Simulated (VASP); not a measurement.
# SiO2 in VASP: a series of runs

SiO2 is run at these levels: PBE; tasks: single point.

Everything below comes from runs of VASP 6.6.1. Logs are shortened: lines on timing, memory, paths and dates and some standing lists are left out, and cuts for length are marked.

## 1. The cell of the first run

The cell holds a slab with vacuum, 24 atoms: a = 4.231 Å, b = 4.231 Å, c = 23.436 Å, α = 90.00°, β = 90.00°, γ = 90.00°.

## 2. Single point, PBE

INCAR reads:

```
  PREC = Accurate
  ENCUT = 520
  EDIFF = 1E-6
  ISMEAR = 0
  SIGMA = 0.03
  LREAL = F
  LASPH = T
  NELM = 120
  ALGO = Normal
  ISIF = 2
  LWAVE = F
  LCHARG = T
  LDIPOL = T
  IDIPOL = 3
  DIPOL = 0.5 0.5 0.500
  GGA = PE
  LELF = T
  LVHAR = T
  LVACPOTAV = T
  NBANDS = 82
  GGA_COMPAT = F
  NELMDL = -8
```

KPOINTS reads:

```
Automatic mesh
0
Gamma
  4 4 1
```

POSCAR reads:

```
SiO2
1.0
    4.2309477469      0.0000000000      0.0000000000
    0.0000000000      4.2309477469      0.0000000000
    0.0000000000      0.0000000000     23.4363261801
Si O
8 16
Direct
    0.0000000000      0.0000000000      0.3090227697
    0.5000000000      0.5000000000      0.3477941434
    0.0000000000      0.0000000000      0.4175653989
    0.5000000000      0.5000000000      0.4684499644
    0.0000000000      0.0000000000      0.5315500547
    0.5000000000      0.5000000000      0.5824346185
    0.0000000000      0.0000000000      0.6522058790
    0.5000000000      0.5000000000      0.6909772333
    0.7269364360      0.7269364360      0.2933139429
    0.2730635640      0.2730635640      0.2933139429
    0.7964441961      0.2035558039      0.3579635572
    0.2035558039      0.7964441961      0.3579635572
    0.6957900037      0.6957900037      0.4123568564
    0.3042099963      0.3042099963      0.4123568564
    0.8058746953      0.1941253047      0.4723952771
    0.1941253047      0.8058746953      0.4723952771
    0.6941252921      0.6941252921      0.5276047103
    0.3058747079      0.3058747079      0.5276047103
    0.8042099592      0.1957900408      0.5876431467
    0.1957900408      0.8042099592      0.5876431467
    0.7035558157      0.7035558157      0.6420364550
    0.2964441843      0.2964441843      0.6420364550
    0.7730636307      0.2269363693      0.7066860234
    0.2269363693      0.7730636307      0.7066860234
```

Potentials or basis: VASP PAW PBE potentials, release 64 (Si, O).

Launch:

```
$ cat potpaw_PBE.64/Si/POTCAR potpaw_PBE.64/O/POTCAR > POTCAR
$ mpirun -np 1 vasp_std > vasp.out
```

OUTCAR:

```text
PREC = Accurate
   ENCUT = 520
   EDIFF = 1E-6
   ISMEAR = 0
   LREAL = F
   LASPH = T
   NELM = 120
   ISIF = 2
   GGA = PE
   NELMDL = -8

 ion  position               nearest neighbor table
   1  0.000  0.000  0.309-  11 1.67  12 1.67   9 1.67  10 1.67   3 2.54   2 3.13   2 3.13   2 3.13
                             2 3.13
   2  0.500  0.500  0.348-  11 1.79  12 1.79   9 1.86  10 1.86  13 1.91  14 1.91   4 2.83   1 3.13
                             1 3.13   1 3.13   1 3.13
   3  0.000  0.000  0.418-  15 1.73  16 1.73  13 1.82  14 1.82  11 1.85  12 1.85   1 2.54   5 2.67
[... 13 lines left out ...]
  11  0.796  0.204  0.358-   1 1.67   2 1.79   3 1.85
  12  0.204  0.796  0.358-   1 1.67   2 1.79   3 1.85
  13  0.696  0.696  0.412-   4 1.76   3 1.82   2 1.91
  14  0.304  0.304  0.412-   4 1.76   3 1.82   2 1.91
  15  0.806  0.194  0.472-   3 1.73   5 1.81   4 1.83
  16  0.194  0.806  0.472-   3 1.73   5 1.81   4 1.83
  17  0.694  0.694  0.528-   6 1.73   4 1.81   5 1.83
  18  0.306  0.306  0.528-   6 1.73   4 1.81   5 1.83
  19  0.804  0.196  0.588-   5 1.76   6 1.82   7 1.91
  20  0.196  0.804  0.588-   5 1.76   6 1.82   7 1.91
  21  0.704  0.704  0.642-   8 1.67   7 1.79   6 1.85
  22  0.296  0.296  0.642-   8 1.67   7 1.79   6 1.85
  23  0.773  0.227  0.707-   8 1.67   7 1.86
  24  0.227  0.773  0.707-   8 1.67   7 1.86

  LATTYP: Found a simple tetragonal cell.
 ALAT       =     4.2309477469
 C/A-ratio  =     5.5392615513

  Lattice vectors:

 A1 = (   4.2309477469,   0.0000000000,   0.0000000000)
 A2 = (   0.0000000000,   4.2309477469,   0.0000000000)
 A3 = (   0.0000000000,   0.0000000000,  23.4363261801)

Analysis of symmetry for initial positions (statically):
=====================================================================
 Subroutine PRICEL returns:
 Original cell was already a primitive cell.

 Routine SETGRP: Setting up the symmetry group for a
 simple tetragonal supercell.

 Subroutine GETGRP returns: Found  8 space group operations
 (whereof  4 operations were pure point group operations)
 out of a pool of 16 trial point group operations.

The static configuration has the point symmetry C_2v.
 The point group associated with its full space group is D_2d.

Analysis of symmetry for dynamics (positions and initial velocities):
=====================================================================
 Subroutine PRICEL returns:
 Original cell was already a primitive cell.

 Routine SETGRP: Setting up the symmetry group for a
 simple tetragonal supercell.

 Subroutine GETGRP returns: Found  8 space group operations
 (whereof  4 operations were pure point group operations)
[... 140 lines left out ...]
   NUPDOWN=      -1.0000    fix difference up-down
   EMIN   =  10.00;   EMAX   =-10.00  energy-range for DOS
   EFERMI =   0.00;   METHOD = LEGACY
   ISMEAR =     0;   SIGMA  =   0.03  broadening in eV -4-tet -1-fermi 0-gaus
   EFERMI_NEDOS =   21; number of points for ismear=-14 and -15
   IALGO  =     38    algorithm
   IMIX   =      4    mixing-type and parameters
     AMIX     =   0.40;   BMIX     =  1.00
     AMIX_MAG =   1.60;   BMIX_MAG =  1.00
  volume/ion in A,a.u.               =      17.48       117.96
  Fermi-wavevector in a.u.,A,eV,Ry     =   1.102106  2.082678 16.526136  1.214637
  Thomas-Fermi vector in A             =   2.238543
   LORBIT       =      0    0 simple, 1 ext, 2 COOP (PROOUT), +10 PAW based schemes
   GGA     = PE    functional components
   LHFCALC =     F    Hartree Fock is set to
   AEXX    =    0.0000 exact exchange contribution
   IVDW    =     0    specifies the selected vdW correction
   LEPSILON=     F    determine dielectric tensor
   LRPA    =     F    only Hartree local field effects (RPA)
 non-spin polarized calculation
 Gauss-broadening in eV      SIGMA  =   0.03
  energy-cutoff  :      520.00
  volume of cell :      419.53
 maximum number of plane-waves:     11340
 NGX is ok and might be reduce to    32
   NGX = 15   NGY = 15   NGZ = 87

 dipolmoment           0.000000      0.000000     -0.000000 electrons x Angstroem

 number of electron     128.0000026 magnetization

 dipolmoment           0.000000      0.000000      0.000006 electrons x Angstroem

 Free energy of the ion-electron system (eV)
  ---------------------------------------------------
  ext. energy  EPLUGINS =         0.00000000
  ---------------------------------------------------
  free energy    TOTEN  =      -179.59009271 eV

  energy without entropy =     -179.59009271  energy(sigma->0) =     -179.59009271

 E-fermi :   0.1547     XC(G=0):  -6.2742

 val. band max:       -0.0775105772   @ k =   0.0000   0.0000   0.0000
 cond. band min:       2.3540011937   @ k =   0.0000   0.0000   0.0000
 fundamental gap:      2.4315117708
 Fermi energy:         0.1547031723

 k-point     1 :       0.0000    0.0000    0.0000
  band No.  band energies     occupation
      1     -22.0459      2.00000
      2     -21.6329      2.00000
      3     -20.9443      2.00000
      4     -19.6641      2.00000
      5     -19.2168      2.00000
      6     -19.2168      2.00000
[... 463 lines left out ...]
     75       9.3625      0.00000
     76       9.3625      0.00000
 [bands above 76 left out]

------------------------ aborting loop because EDIFF is reached ----------------------------------------

  FORCE on cell =-STRESS in cart. coord.  units (eV):
  Direction    XX          YY          ZZ          XY          YZ          ZX
  --------------------------------------------------------------------------------------
  -------------------------------------------------------------------------------------
  Total      -12.1276877    -12.1276877      0.4848007      0.0000000      0.0000000      0.0000000
  in kB      -46.3152199    -46.3152199      1.8514372      0.0000000      0.0000000      0.0000000
  external PRESSURE =     -30.2596675 kB  Pullay stress =       0.0000000 kB

 VOLUME and BASIS-vectors are now :
 -----------------------------------------------------------------------------
  energy-cutoff  :      520.00
  volume of cell :      419.53
      direct lattice vectors                 reciprocal lattice vectors
     4.230947747  0.000000000  0.000000000     0.236353663  0.000000000  0.000000000
     0.000000000  4.230947747  0.000000000     0.000000000  0.236353663  0.000000000
     0.000000000  0.000000000 23.436326180     0.000000000  0.000000000  0.042668804

 POSITION                                       TOTAL-FORCE (eV/Angst)
 -----------------------------------------------------------------------------------
      0.00000      0.00000      7.24236         0.000000      0.000000     -0.056839
      2.11547      2.11547      8.15102         0.000000      0.000000      0.011064
      0.00000      0.00000      9.78620         0.000000      0.000000     -0.005389
      2.11547      2.11547     10.97875         0.000000      0.000000     -0.001411
      0.00000      0.00000     12.45758         0.000000      0.000000      0.001411
      2.11547      2.11547     13.65013         0.000000      0.000000      0.005389
[... 16 lines left out ...]
      3.27079      0.96016     16.56212         0.022302     -0.022302      0.016354
      0.96016      3.27079     16.56212        -0.022302      0.022302      0.016354
 -----------------------------------------------------------------------------------
    total drift:                                0.000000      0.000000      0.003023

  FREE ENERGIE OF THE ION-ELECTRON SYSTEM (eV)
  ---------------------------------------------------
  free  energy   TOTEN  =      -179.5900927127 eV

  energy  without entropy=     -179.5900927127  energy(sigma->0) =     -179.59009271

 vacuum level on the upper side and lower side of the slab         6.645         6.645
```

Run time: 16 min. Hardware: 1 thread of Oxide Virtual Turin-like, shared host; peak memory 0.46 GiB.

Results:

```
Free energy            : -179.5901 eV
Largest force          : 0.057 eV/Å
Band gap on the k mesh : 2.43 eV
```

Forces in eV/Å, atoms in the order of the input:
```
Si   0.000  0.000 -0.057
Si   0.000  0.000  0.011
Si   0.000  0.000 -0.005
Si   0.000  0.000 -0.001
Si   0.000  0.000  0.001
Si   0.000  0.000  0.005
Si   0.000  0.000 -0.011
Si   0.000  0.000  0.057
O   -0.022 -0.022 -0.016
O    0.022  0.022 -0.016
O   -0.026  0.026 -0.005
O    0.026 -0.026 -0.005
O    0.003  0.003 -0.011
O   -0.003 -0.003 -0.011
O   -0.012  0.012  0.012
O    0.012 -0.012  0.012
O    0.012  0.012 -0.012
O   -0.012 -0.012 -0.012
O   -0.003  0.003  0.011
O    0.003 -0.003  0.011
O    0.026  0.026  0.005
O   -0.026 -0.026  0.005
O    0.022 -0.022  0.016
O   -0.022  0.022  0.016
```

## 3. Single point, PBE

INCAR reads:

```
SYSTEM = SiO2
PREC = Accurate
ENCUT = 520
EDIFF = 1E-6
ISMEAR = 0
SIGMA = 0.03
LREAL = .False.
LASPH = .True.
NELM = 120
ALGO = Normal
ISIF = 2
LWAVE = .False.
LCHARG = .False.
LDIPOL = .True.
IDIPOL = 3
DIPOL = 0.5 0.5 0.500
GGA = PE
NBANDS = 82
GGA_COMPAT = .False.
NELMDL = -8
```

KPOINTS reads:

```
regular mesh
0
Gamma
  6 6 1
  0 0 0
```

POSCAR reads:

```
SiO2
1.0
    4.2309477469      0.0000000000      0.0000000000
    0.0000000000      4.2309477469      0.0000000000
    0.0000000000      0.0000000000     23.4363261801
Si O
8 16
Direct
    0.0000000000      0.0000000000      0.3090308973
    0.5000000000      0.5000000000      0.3478255996
    0.0000000000      0.0000000000      0.4176046492
    0.5000000000      0.5000000000      0.4684268381
    0.0000000000      0.0000000000      0.5315731764
    0.5000000000      0.5000000000      0.5823953519
    0.0000000000      0.0000000000      0.6521744081
    0.5000000000      0.5000000000      0.6909690855
    0.7269285453      0.7269285453      0.2933501773
    0.2730714547      0.2730714547      0.2933501773
    0.7964312430      0.2035687570      0.3579677735
    0.2035687570      0.7964312430      0.3579677735
    0.6957092248      0.6957092248      0.4123707845
    0.3042907752      0.3042907752      0.4123707845
    0.8059356589      0.1940643411      0.4724100902
    0.1940643411      0.8059356589      0.4724100902
    0.6940643052      0.6940643052      0.5275899275
    0.3059356948      0.3059356948      0.5275899275
    0.8042907437      0.1957092563      0.5876292296
    0.1957092563      0.8042907437      0.5876292296
    0.7035687371      0.7035687371      0.6420322198
    0.2964312629      0.2964312629      0.6420322198
    0.7730714916      0.2269285084      0.7066497945
    0.2269285084      0.7730714916      0.7066497945
```

Potentials or basis: VASP PAW PBE potentials, release 64 (Si, O).

Launch:

```
$ cat potpaw_PBE.64/Si/POTCAR potpaw_PBE.64/O/POTCAR > POTCAR
$ mpirun -np 1 vasp_std > vasp.out
```

Run time: 21 min. Hardware: 1 thread of Oxide Virtual Turin-like, shared host; peak memory 0.54 GiB.

Results (log left out):

```
Free energy            : -179.5907 eV
Largest force          : 0.051 eV/Å
Band gap on the k mesh : 2.44 eV
```

Forces in eV/Å, atoms in the order of the input:
```
Si   0.000  0.000 -0.051
Si   0.000  0.000 -0.002
Si   0.000  0.000 -0.033
Si   0.000  0.000  0.017
Si   0.000  0.000 -0.017
Si   0.000  0.000  0.033
Si   0.000  0.000  0.002
Si   0.000  0.000  0.051
O   -0.023 -0.023 -0.021
O    0.023  0.023 -0.021
O   -0.024  0.024  0.007
O    0.024 -0.024  0.007
O    0.015  0.015 -0.014
O   -0.015 -0.015 -0.014
O   -0.020  0.020  0.012
O    0.020 -0.020  0.012
O    0.020  0.020 -0.012
O   -0.020 -0.020 -0.012
O   -0.015  0.015  0.014
O    0.015 -0.015  0.014
O    0.024  0.024 -0.007
O   -0.024 -0.024 -0.007
O    0.023 -0.023  0.021
O   -0.023  0.023  0.021
```

Levels at points of the mesh, in eV from the valence-band top:
| k point | band 60 | band 61 | band 62 | band 63 | band 64 | band 65 | band 66 | band 67 | band 68 | band 69 |
| --- | --- | --- | --- | --- | --- | --- | --- | --- | --- | --- |
| (0.00, 0.00, 0.00) | -0.88 | -0.68 | -0.68 | -0.47 | 0.00 | 2.44 | 2.58 | 5.62 | 6.20 | 6.20 |
| (0.50, 0.00, 0.00) | -1.13 | -0.94 | -0.94 | -0.83 | -0.83 | 4.03 | 4.03 | 6.61 | 6.61 | 7.14 |
| (0.50, 0.50, 0.00) | -1.34 | -1.07 | -1.07 | -0.68 | -0.68 | 2.95 | 2.95 | 6.37 | 6.37 | 7.13 |
